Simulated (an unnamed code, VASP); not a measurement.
# Two plane-wave programs on PbSe

Contents of POSCAR:

```
PbSe
1.0
    3.7843220000      0.0000000000      0.0000000000
    0.0000000000      3.7843220000      0.0000000000
    0.0000000000      0.0000000000      3.7843220000
Pb Se
1 1
Direct
    0.0000000000      0.0000000000      0.0000000000
    0.5000000000      0.5000000000      0.5000000000
```

File INCAR.step1:

```
PREC     = Accurate       # precision mode
ENCUT    = 520            # plane-wave cutoff, eV
EDIFF    = 1E-5           # SCF threshold, eV
ISMEAR   = -1             # smearing method
SIGMA    = 0.05           # smearing width, eV
LREAL    = False          # projectors in reciprocal space
LASPH    = True           # aspherical terms in the spheres
NELM     = 80             # most SCF steps
ALGO     = Normal         # electronic algorithm
ISIF     = 2              # what is computed and relaxed
LWAVE    = True           # write WAVECAR
LCHARG   = False          # write CHGCAR
GGA      = PE             # functional
NBANDS   = 17             # bands
```

INCAR.step2

```
PREC     = Accurate       # precision mode
ENCUT    = 520            # plane-wave cutoff, eV
EDIFF    = 1E-6           # SCF threshold, eV
ISMEAR   = -1             # smearing method
SIGMA    = 0.05           # smearing width, eV
LREAL    = False          # projectors in reciprocal space
LASPH    = True           # aspherical terms in the spheres
NELM     = 80             # most SCF steps
ALGO     = Normal         # electronic algorithm
ISIF     = 2              # what is computed and relaxed
LWAVE    = False          # write WAVECAR
LCHARG   = False          # write CHGCAR
GGA      = PE             # functional
LHFCALC  = True           # exact exchange
AEXX     = 0.2            # exact-exchange fraction
HFSCREEN = 0.2            # screening, 1/A
PRECFOCK = Normal       
ISTART   = 1            
NBANDS   = 17             # bands
```

The input KPOINTS:

```
regular mesh
0
Gamma
  4 4 4
```

The input input.yaml:

```yaml
crystal:
  lattice:
    - [3.784322, 0.0, 0.0]
    - [0.0, 3.784322, 0.0]
    - [0.0, 0.0, 3.784322]
  atoms:
    - { symbol: Pb, position: [0.0, 0.0, 0.0] }
    - { symbol: Se, position: [0.5, 0.5, 0.5] }
hamiltonian:
  xc: { exchange: pbe, correlation: pbe, exx: { coeff: 0.2, omega: 0.2 } }
  pseudopotentials: { kind: paw }
kpoints:
  mp_grid: { grid: [4, 4, 4] }
scf:
  occupations: { method: fermi_dirac, width: 0.05 }
output:
  forces: true
  stress: true
  eigenvalues: true
```

Alike in both runs: task single point; functional PBE-based screened hybrid with a share of 0.2 of exact exchange and HFSCREEN = 0.2; k mesh 4 × 4 × 4; occupations fermi-dirac, width 0.05 eV; no spin polarisation.

```csv
,VASP,unnamed code
version,VASP 6.6.1,unnamed code
potentials or method,"VASP PAW PBE potentials, release 64 (Pb_d, Se)",unnamed-code PAW
plane-wave cutoff (eV),520,420
valence electrons in the cell,20,30
```

The unnamed code gave:

| Item | Value |
| --- | --- |
| gap on the k mesh at the Fermi level (eV) | none |
| pressure (GPa) | -0.7 |

Problem. Which values does VASP return?

Solution. gap on the k mesh at the Fermi level (eV): none; pressure (GPa): -0.8.

VASP's potentials were made for PBE, not for PBE-based screened hybrid. A gap of «none» marks a metal or a gap that the smearing closes. VASP's potentials hold 20 valence electrons a cell and the unnamed code's 30, so a difference there can come from the potentials and not from the codes.

The k mesh is coarse, so the values compare programs but aren't converged. Spin-orbit coupling is off throughout.

Cost of the runs:

|  | VASP | unnamed code |
| --- | --- | --- |
| wall time | not given | 13 s |
| run on | 1 core | 2 threads |
| processor | Intel Xeon Platinum 8488C (Sapphire Rapids) | AMD EPYC 7R13 (Zen 3) |
| GPUs | none | 1 NVIDIA H100 GPU |
| launch command | `mpirun -np 1 vasp_std > vasp.out` | not recorded |

Each time is that of a single run on a shared host, so it is rough. A run may also have computed things that aren't shown. The unnamed code was a development build.
